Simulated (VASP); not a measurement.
# SiSeS in VASP: notebook

SiSeS is run at these levels: PBE, r2SCAN; tasks: single point.

All numbers are computed with VASP 6.6.1; they aren't measurements. Logs are shortened: lines on timing, memory, paths and dates and some standing lists are left out, and cuts for length are marked.

### 1 The cell of the first run

The cell holds a slab with vacuum, 3 atoms: a = 3.335 Å, b = 3.335 Å, c = 29.572 Å, α = 90.00°, β = 90.00°, γ = 120.00°.

### 2 Single point, PBE

INCAR

```
SYSTEM = SiSeS
ALGO = Normal
DIPOL = 0.5 0.5 0.304
EDIFF = 1E-6
ENCUT = 520
GGA = PE
IDIPOL = 3
ISIF = 2
ISMEAR = -1
LASPH = .TRUE.
LCHARG = .FALSE.
LDIPOL = .TRUE.
LREAL = .FALSE.
LWAVE = .FALSE.
NBANDS = 15
NELM = 60
PREC = Accurate
SIGMA = 0.02
```

KPOINTS

```
k-points
0
G
  12 12 1
  0 0 0
```

POSCAR

```
SiSeS
1.0
    3.3346699388      0.0000000000      0.0000000000
   -1.6673349694      2.8879088803      0.0000000000
    0.0000000000      0.0000000000     29.5719780424
Si S Se
1 1 1
Direct
    0.3333333333      0.6666666667      0.3061146321
    0.6666666667      0.3333333333      0.3544136472
    0.6666666667      0.3333333333      0.2524982338
```

Potentials or basis: VASP PAW PBE potentials, release 64 (Si, S, Se).

Run with:

```bash
$ cat potpaw_PBE.64/Si/POTCAR potpaw_PBE.64/S/POTCAR potpaw_PBE.64/Se/POTCAR > POTCAR
$ mpirun -np 1 vasp_std > vasp.out
```

OUTCAR:

```text
SYSTEM = SiSeS
   EDIFF = 1E-6
   ENCUT = 520
   GGA = PE
   ISIF = 2
   ISMEAR = -1
   LASPH = .TRUE.
   LREAL = .FALSE.
   NELM = 60
   PREC = Accurate

 ion  position               nearest neighbor table
   1  0.333  0.667  0.306-   2 2.40   2 2.40   2 2.40   3 2.49   3 2.49   3 2.49
   2  0.667  0.333  0.354-   1 2.40   1 2.40   1 2.40
   3  0.667  0.333  0.252-   1 2.49   1 2.49   1 2.49

  LATTYP: Found a hexagonal cell.
 ALAT       =     3.3346699388
 C/A-ratio  =     8.8680374925

  Lattice vectors:

 A1 = (   3.3346699388,   0.0000000000,   0.0000000000)
 A2 = (  -1.6673349694,   2.8879088803,   0.0000000000)
 A3 = (   0.0000000000,   0.0000000000,  29.5719780424)

Analysis of symmetry for initial positions (statically):
=====================================================================
 Subroutine PRICEL returns:
 Original cell was already a primitive cell.

 Routine SETGRP: Setting up the symmetry group for a
 hexagonal supercell.

 Subroutine GETGRP returns: Found  6 space group operations
 (whereof  6 operations were pure point group operations)
 out of a pool of 24 trial point group operations.

The static configuration has the point symmetry C_3v.

Analysis of symmetry for dynamics (positions and initial velocities):
=====================================================================
 Subroutine PRICEL returns:
 Original cell was already a primitive cell.

 Routine SETGRP: Setting up the symmetry group for a
 hexagonal supercell.

 Subroutine GETGRP returns: Found  6 space group operations
 (whereof  6 operations were pure point group operations)
 out of a pool of 24 trial point group operations.

The dynamic configuration has the point symmetry C_3v.

 Subroutine INISYM returns: Found  6 space group operations
 (whereof  6 operations are pure point group operations),
 and found     1 'primitive' translations

----------------------------------------------------------------------------------------

                                     Primitive cell

  volume of cell :     284.7847

  direct lattice vectors                    reciprocal lattice vectors
     3.334669939  0.000000000  0.000000000     0.299879754  0.173135657  0.000000000
    -1.667334969  2.887908880  0.000000000     0.000000000  0.346271313  0.000000000
     0.000000000  0.000000000 29.571978042     0.000000000  0.000000000  0.033815797

  length of vectors
     3.334669939  3.334669939 29.571978042     0.346271313  0.346271313  0.033815797

  position of ions in fractional coordinates (direct lattice)
     0.333333333  0.666666667  0.306114632
     0.666666667  0.333333333  0.354413647
     0.666666667  0.333333333  0.252498234

[... 92 lines left out ...]
  volume/ion in A,a.u.               =      94.93       640.61
  Fermi-wavevector in a.u.,A,eV,Ry     =   0.627012  1.184881  5.349051  0.393144
  Thomas-Fermi vector in A             =   1.688464
   LORBIT       =      0    0 simple, 1 ext, 2 COOP (PROOUT), +10 PAW based schemes
   GGA     = PE    functional components
   LHFCALC =     F    Hartree Fock is set to
   AEXX    =    0.0000 exact exchange contribution
   IVDW    =     0    specifies the selected vdW correction
   LEPSILON=     F    determine dielectric tensor
   LRPA    =     F    only Hartree local field effects (RPA)
 non-spin polarized calculation
  energy-cutoff  :      520.00
  volume of cell :      284.78
 maximum number of plane-waves:      7717
 NGX is ok and might be reduce to    28
   NGX = 13   NGY = 13   NGZ =109

 number of electron      15.9999999 magnetization

 dipolmoment           0.000000      0.000000      0.019463 electrons x Angstroem

 Free energy of the ion-electron system (eV)
  ---------------------------------------------------
  ext. energy  EPLUGINS =         0.00000000
  ---------------------------------------------------
  free energy    TOTEN  =       -12.98586134 eV

  energy without entropy =      -12.98494284  energy(sigma->0) =      -12.98540209

 E-fermi :  -2.9581     XC(G=0):  -2.4161

 val. band max:       -2.9884314066   @ k =   0.4167  -0.0000   0.0000
 cond. band min:      -2.8643583349   @ k =   0.0833  -0.0000   0.0000
 fundamental gap:      0.1240730717
 Fermi energy:        -2.9580582398

 k-point     1 :       0.0000    0.0000    0.0000
  band No.  band energies     occupation
      1     -18.8933      2.00000
      2     -16.8583      2.00000
      3     -10.2240      2.00000
      4      -5.6300      2.00000
      5      -4.6267      2.00000
      6      -4.6267      2.00000
      7      -2.7188      0.00001
      8      -2.7188      0.00001
      9      -1.6654      0.00000
     10       0.5247      0.00000
     11       0.5247      0.00000
     12       1.1803      0.00000
     13       1.7276      0.00000
     14       2.1456      0.00000
[... 311 lines left out ...]
      2     -14.9594      2.00000
      3     -11.7492      2.00000
      4      -9.3942      2.00000
      5      -8.2863      2.00000
      6      -7.4275      2.00000
      7      -6.8655      2.00000
      8      -3.6300      2.00000
      9      -2.0780      0.00000
     10      -0.9346      0.00000
     11       2.6467      0.00000
     12       3.8235      0.00000
     13       4.8711      0.00000
     14       5.1543      0.00000
     15       5.4870      0.00000

------------------------ aborting loop because EDIFF is reached ----------------------------------------

 vacuum level on the upper side and lower side of the slab       (xc-potential included)         0.172        -0.187

  FORCE on cell =-STRESS in cart. coord.  units (eV):
  Direction    XX          YY          ZZ          XY          YZ          ZX
  --------------------------------------------------------------------------------------
  -------------------------------------------------------------------------------------
  Total        0.2198835      0.2198835      1.0935624      0.0000000     -0.0000000      0.0000000
  in kB        1.2370476      1.2370476      6.1522991      0.0000000     -0.0000000      0.0000000
  external PRESSURE =       2.8754648 kB  Pullay stress =       0.0000000 kB

 VOLUME and BASIS-vectors are now :
 -----------------------------------------------------------------------------
  energy-cutoff  :      520.00
  volume of cell :      284.78
      direct lattice vectors                 reciprocal lattice vectors
     3.334669939  0.000000000  0.000000000     0.299879754  0.173135657  0.000000000
    -1.667334969  2.887908880  0.000000000     0.000000000  0.346271313  0.000000000
     0.000000000  0.000000000 29.571978042     0.000000000  0.000000000  0.033815797

 POSITION                                       TOTAL-FORCE (eV/Angst)
 -----------------------------------------------------------------------------------
     -0.00000      1.92527      9.05242        -0.000000      0.000000      0.338641
      1.66733      0.96264     10.48071         0.000000     -0.000000      0.187893
      1.66733      0.96264      7.46687         0.000000     -0.000000     -0.526534
 -----------------------------------------------------------------------------------
    total drift:                               -0.000000     -0.000000      0.000183

  FREE ENERGIE OF THE ION-ELECTRON SYSTEM (eV)
  ---------------------------------------------------
  free  energy   TOTEN  =       -12.9858613404 eV

  energy  without entropy=      -12.9849428417  energy(sigma->0) =      -12.98540209

 vacuum level on the upper side and lower side of the slab         2.455         2.089
```

OSZICAR:

```text
N       E                     dE             d eps       ncg     rms          rms(c)
DAV:   1     0.120861418187E+03    0.12086E+03   -0.46124E+03   570   0.721E+02
DAV:   2     0.162489642507E+01   -0.11924E+03   -0.10825E+03   994   0.133E+02
DAV:   3    -0.128546144324E+02   -0.14480E+02   -0.14164E+02   780   0.583E+01
[... 13 lines left out ...]
DAV:  17    -0.129858513997E+02   -0.66158E-05   -0.24088E-07   579   0.225E-03    0.808E-04
DAV:  18    -0.129858565915E+02   -0.51917E-05   -0.97342E-08   565   0.140E-03    0.835E-04
DAV:  19    -0.129858581710E+02   -0.15796E-05   -0.29681E-08   628   0.661E-04    0.519E-04
DAV:  20    -0.129858610074E+02   -0.28363E-05   -0.67469E-08   565   0.718E-04    0.136E-04
DAV:  21    -0.129858613404E+02   -0.33305E-06   -0.17166E-08   600   0.366E-04
   1 F= -.12985861E+02 E0= -.12985402E+02  d E =-.918499E-03
```

stdout:

```text
POSCAR found type information on POSCAR SiS Se
 POSCAR found :  3 types and       3 ions
 scaLAPACK will be used
 LDA part: xc-table for (Slater+PW92), standard interpolation
 POSCAR, INCAR and KPOINTS ok, starting setup
 FFT: planning ... GRIDC
 FFT: planning ... GRID_SOFT
 FFT: planning ... GRID
 WAVECAR not read
 entering main loop
```

Wall time 2.2 min (1 thread of Intel Xeon Platinum 8259CL at 2.50GHz (Skylake/Cascade Lake), shared host); peak memory 0.47 GiB.

What came out:

* Free energy: -12.9859 eV
* Largest force: 0.527 eV/Å
* Band gap on the k mesh: zero (bands 8 and 9 overlap by 0.49 eV)

Forces on the atoms (eV/Å):
```
Si   0.000  0.000  0.339
S    0.000  0.000  0.188
Se   0.000  0.000 -0.527
```

Levels at points of the mesh, in eV from the Fermi level:
| k point | band 4 | band 5 | band 6 | band 7 | band 8 | band 9 | band 10 | band 11 | band 12 | band 13 |
| --- | --- | --- | --- | --- | --- | --- | --- | --- | --- | --- |
| (0.00, 0.00, 0.00) | -2.67 | -1.67 | -1.67 | 0.24 | 0.24 | 1.29 | 3.48 | 3.48 | 4.14 | 4.69 |
| (0.50, 0.00, 0.00) | -5.91 | -4.95 | -3.45 | -1.29 | -0.97 | -0.25 | 1.36 | 3.63 | 5.01 | 6.68 |

### 3 Single point, r2SCAN

POSCAR is that of step 2.

INCAR.step1

```
  PREC = Accurate
  ENCUT = 520
  ISMEAR = -1
  SIGMA = 0.02
  LREAL = False
  LASPH = True
  NELM = 60
  LDIPOL = True
  IDIPOL = 3
  DIPOL = 0.5 0.5 0.304
  NBANDS = 15
  GGA = PE
  ALGO = Normal
  EDIFF = 1E-4
  LWAVE = True
  LCHARG = False
```

INCAR.step2

```
  PREC = Accurate
  ENCUT = 520
  EDIFF = 1E-6
  ISMEAR = -1
  SIGMA = 0.02
  LREAL = False
  LASPH = True
  NELM = 60
  ALGO = Normal
  ISIF = 2
  LWAVE = False
  LCHARG = False
  LDIPOL = True
  IDIPOL = 3
  DIPOL = 0.5 0.5 0.304
  METAGGA = R2SCAN
  LMIXTAU = True
  NBANDS = 15
  ISTART = 1
```

KPOINTS

```
regular mesh
0
Gamma
  12 12 1
```

Potentials or basis: VASP PAW PBE potentials, release 64 (Si, S, Se).

Run with:

```bash
$ cat potpaw_PBE.64/Si/POTCAR potpaw_PBE.64/S/POTCAR potpaw_PBE.64/Se/POTCAR > POTCAR
$ cp INCAR.step1 INCAR
$ mpirun -np 1 vasp_std > vasp.out
$ cp INCAR.step2 INCAR
$ mpirun -np 1 vasp_std > vasp.out
```

Run time: 7.7 min. Hardware: 1 thread of Intel Xeon Platinum 8259CL at 2.50GHz (Skylake/Cascade Lake), shared host; peak memory 0.51 GiB.

The run converged. Its results:

```
Free energy            : -31.0432 eV
Largest force          : 0.026 eV/Å
Band gap on the k mesh : zero (bands 8 and 9 overlap by 0.29 eV)
```

Forces in eV/Å, atoms in the order of the input:
```
Si   0.000  0.000  0.026
S    0.000  0.000 -0.022
Se   0.000  0.000 -0.004
```

Levels at points of the mesh, in eV from the Fermi level:
```
           k point  band 6  band 7  band 8  band 9  band 10  band 11
(0.00, 0.00, 0.00)   -1.94    0.12    0.12    1.58     3.63     3.63
(0.50, 0.00, 0.00)   -3.79   -1.48   -1.18   -0.16     1.56     3.88
```

Caveat: the PAW data sets were made with another functional, which shifts forces and pressure a little.

The gap in the log of VASP goes by the Fermi energy; the results here count the filled bands.